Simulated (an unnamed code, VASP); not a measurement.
La2S3O12: VASP beside the unnamed code

The input POSCAR:

```
La2S3O12
1.0
    4.8421166743      2.7955973654      8.2019223967
   -4.8421166743      2.7955973654      8.2019223967
    0.0000000000     -5.5911947307      8.2019223967
La S O
4 6 24
Direct
    0.8550566000      0.8550566000      0.8550566000
    0.3550566000      0.3550566000      0.3550566000
    0.1449434000      0.1449434000      0.1449434000
    0.6449434000      0.6449434000      0.6449434000
    0.0421180700      0.4578819300      0.7500000000
    0.4578819300      0.7500000000      0.0421180700
    0.7500000000      0.0421180700      0.4578819300
    0.5421180700      0.2500000000      0.9578819300
    0.2500000000      0.9578819300      0.5421180700
    0.9578819300      0.5421180700      0.2500000000
    0.0143560400      0.6069856900      0.7748727500
    0.6069856900      0.7748727500      0.0143560400
    0.7748727500      0.0143560400      0.6069856900
    0.5143560400      0.2748727500      0.1069856900
    0.2748727500      0.1069856900      0.5143560400
    0.1069856900      0.5143560400      0.2748727500
    0.9856439600      0.3930143100      0.2251272500
    0.3930143100      0.2251272500      0.9856439600
    0.2251272500      0.9856439600      0.3930143100
    0.4856439600      0.7251272500      0.8930143100
    0.7251272500      0.8930143100      0.4856439600
    0.8930143100      0.4856439600      0.7251272500
    0.9325670000      0.6944716000      0.0999947600
    0.6944716000      0.0999947600      0.9325670000
    0.0999947600      0.9325670000      0.6944716000
    0.4325670000      0.5999947600      0.1944716000
    0.5999947600      0.1944716000      0.4325670000
    0.1944716000      0.4325670000      0.5999947600
    0.0674330000      0.3055284000      0.9000052400
    0.3055284000      0.9000052400      0.0674330000
    0.9000052400      0.0674330000      0.3055284000
    0.5674330000      0.4000052400      0.8055284000
    0.4000052400      0.8055284000      0.5674330000
    0.8055284000      0.5674330000      0.4000052400
```

INCAR.step1

```
SYSTEM = La2S3O12
ALGO = Normal
EDIFF = 1E-4
ENCUT = 520
GGA = PE
ISMEAR = -1
LASPH = .True.
LCHARG = .False.
LREAL = Auto
LUSENCCL = .False.
LWAVE = .True.
NBANDS = 135
NELM = 60
PREC = Accurate
SIGMA = 0.02
```

The input INCAR.step2:

```
SYSTEM = La2S3O12
ALGO = Normal
EDIFF = 1E-8
ENCUT = 520
ISIF = 2
ISMEAR = -1
ISTART = 1
LASPH = .True.
LCHARG = .False.
LEFG = .True.
LMIXTAU = .True.
LREAL = Auto
LUSENCCL = .False.
LWAVE = .False.
METAGGA = R2SCAN
NBANDS = 135
NELM = 60
PREC = Accurate
SIGMA = 0.02
```

The input KPOINTS:

```
k-points
0
Gamma
  3 3 3
  0 0 0
```

Input for the unnamed code:

```yaml
crystal:
  lattice:
    - [4.8421166743, 2.7955973654, 8.2019223967]
    - [-4.8421166743, 2.7955973654, 8.2019223967]
    - [0.0, -5.5911947307, 8.2019223967]
  atoms:
    - { symbol: La, position: [0.8550566, 0.8550566, 0.8550566] }
    - { symbol: La, position: [0.3550566, 0.3550566, 0.3550566] }
    - { symbol: La, position: [0.1449434, 0.1449434, 0.1449434] }
    - { symbol: La, position: [0.6449434, 0.6449434, 0.6449434] }
    - { symbol: S, position: [0.04211807, 0.45788193, 0.75] }
    - { symbol: S, position: [0.45788193, 0.75, 0.04211807] }
    - { symbol: S, position: [0.75, 0.04211807, 0.45788193] }
    - { symbol: S, position: [0.54211807, 0.25, 0.95788193] }
    - { symbol: S, position: [0.25, 0.95788193, 0.54211807] }
    - { symbol: S, position: [0.95788193, 0.54211807, 0.25] }
    - { symbol: O, position: [0.01435604, 0.60698569, 0.77487275] }
    - { symbol: O, position: [0.60698569, 0.77487275, 0.01435604] }
    - { symbol: O, position: [0.77487275, 0.01435604, 0.60698569] }
    - { symbol: O, position: [0.51435604, 0.27487275, 0.10698569] }
    - { symbol: O, position: [0.27487275, 0.10698569, 0.51435604] }
    - { symbol: O, position: [0.10698569, 0.51435604, 0.27487275] }
    - { symbol: O, position: [0.98564396, 0.39301431, 0.22512725] }
    - { symbol: O, position: [0.39301431, 0.22512725, 0.98564396] }
    - { symbol: O, position: [0.22512725, 0.98564396, 0.39301431] }
    - { symbol: O, position: [0.48564396, 0.72512725, 0.89301431] }
    - { symbol: O, position: [0.72512725, 0.89301431, 0.48564396] }
    - { symbol: O, position: [0.89301431, 0.48564396, 0.72512725] }
    - { symbol: O, position: [0.932567, 0.6944716, 0.09999476] }
    - { symbol: O, position: [0.6944716, 0.09999476, 0.932567] }
    - { symbol: O, position: [0.09999476, 0.932567, 0.6944716] }
    - { symbol: O, position: [0.432567, 0.59999476, 0.1944716] }
    - { symbol: O, position: [0.59999476, 0.1944716, 0.432567] }
    - { symbol: O, position: [0.1944716, 0.432567, 0.59999476] }
    - { symbol: O, position: [0.067433, 0.3055284, 0.90000524] }
    - { symbol: O, position: [0.3055284, 0.90000524, 0.067433] }
    - { symbol: O, position: [0.90000524, 0.067433, 0.3055284] }
    - { symbol: O, position: [0.567433, 0.40000524, 0.8055284] }
    - { symbol: O, position: [0.40000524, 0.8055284, 0.567433] }
    - { symbol: O, position: [0.8055284, 0.567433, 0.40000524] }
kpoints:
  mp_grid: { grid: [3, 3, 3] }
scf:
  occupations: { method: fermi_dirac, width: 0.02 }
hamiltonian:
  xc: r2scan
  pseudopotentials: { kind: paw }
output:
  forces: true
  stress: true
  populations: true
  efg:
    quadrupole_moments_barn: { La: 0.206, S: -0.0694, O: -0.02558 }
    contact_densities: true
  write_density: true
  write_potential: true
  elf: true
  volumetric_format: npy
```

Alike in both runs: task electric field gradients; functional r2SCAN; k mesh 3 × 3 × 3; occupations fermi-dirac, width 0.02 eV; no spin polarisation.

|  | VASP | unnamed code |
| --- | --- | --- |
| version | VASP 6.6.1 | unnamed code |
| potentials or method | VASP PAW PBE potentials, release 64 (La, S, O) | plane-wave PAW, scalar-relativistic |
| plane-wave cutoff (eV) | 520 | 500 |
| valence electrons in the cell | 224 | 224 |

|  | VASP | unnamed code | unnamed code less VASP |
| --- | --- | --- | --- |
| gap on the k mesh at the Fermi level (eV) | 5.59 | 5.50 | -0.088 |
| pressure (GPa) | -2.4 | -1.5 | +0.90 |
| traceless stress, the component that is largest in VASP (GPa) | 0.10 | 0.07 | -0.025 |
| rms of the force components (eV/Å) | 0.353 | 0.274 | -0.0791 |
| size of Vzz on the site where it differs most (V/Å²) | 35.5 | 36.6 | +1.05 |

VASP's potentials were made for PBE, not for r2SCAN. Atom by atom the forces differ by 0.081 eV/Å (rms over components). The unnamed code's warnings: xc potential rough in thin density.

Neither program's run includes spin-orbit coupling.

Run times:

- unnamed code: 192 s of wall time on 1 thread of an Arm Neoverse V1, started by `dft run input.yaml --threads 1 --pin off --max-ram 2560MiB --backend cpu --events-out ev --progress --plain --runs-dir out`.

Each time is that of a single run on a host shared with other jobs, which can slow it. A run may also have computed things that aren't shown. The unnamed code was a development build.
